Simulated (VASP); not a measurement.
Wanted: the native input for a VASP 6.6.1 run.

- Task: single point
- Functional: PBEsol
- Potentials or basis: VASP PAW PBE potentials, release 64 (Pt)
- Cutoff: 500 eV
- k mesh: 18 × 18 × 18
- Occupations: gaussian, width 0.1 eV
- Spin: no spin polarisation
- Dipole correction: no
- Further INCAR settings: ALGO = Normal; EDIFF = 1e-06; NBANDS = 11

The structure of Pt lies in POSCAR:

```
Pt
1.0
   -1.5603896167      1.5603896167      1.5603896167
    1.5603896167     -1.5603896167      1.5603896167
    1.5603896167      1.5603896167     -1.5603896167
Pt
1
Direct
    0.0000000000      0.0000000000      0.0000000000
```

This isn't the form of Pt at room conditions, which is fcc.

One way to write it, as run:

INCAR

```
SYSTEM = Pt
PREC = Accurate
ENCUT = 500
EDIFF = 1E-6
ISMEAR = 0
SIGMA = 0.1
LREAL = .FALSE.
LASPH = .TRUE.
NELM = 120
ALGO = Normal
ISIF = 2
LWAVE = .FALSE.
LCHARG = .TRUE.
GGA = PS
LELF = .TRUE.
LVHAR = .TRUE.
NBANDS = 11
GGA_COMPAT = .FALSE.
```

KPOINTS

```
Automatic mesh
0
G
  18 18 18
  0 0 0
```

Potentials or basis: VASP PAW PBE potentials, release 64 (Pt).

The run is started by

```bash
$ cat potpaw_PBE.64/Pt/POTCAR > POTCAR
$ mpirun -np 1 vasp_std > vasp.out
```

Results of the run:

```
Pressure               : -0.4 GPa
Band gap on the k mesh : zero (bands 5 and 6 overlap by 2.25 eV)
```

Caveat: the PAW data sets were made with another functional, which shifts forces and pressure a little; spin-orbit coupling is left out, which moves the levels of the heavy elements.

Run time: 26 s on 1 thread of Intel Xeon 8259CL (shared host), peak memory 0.15 GiB.
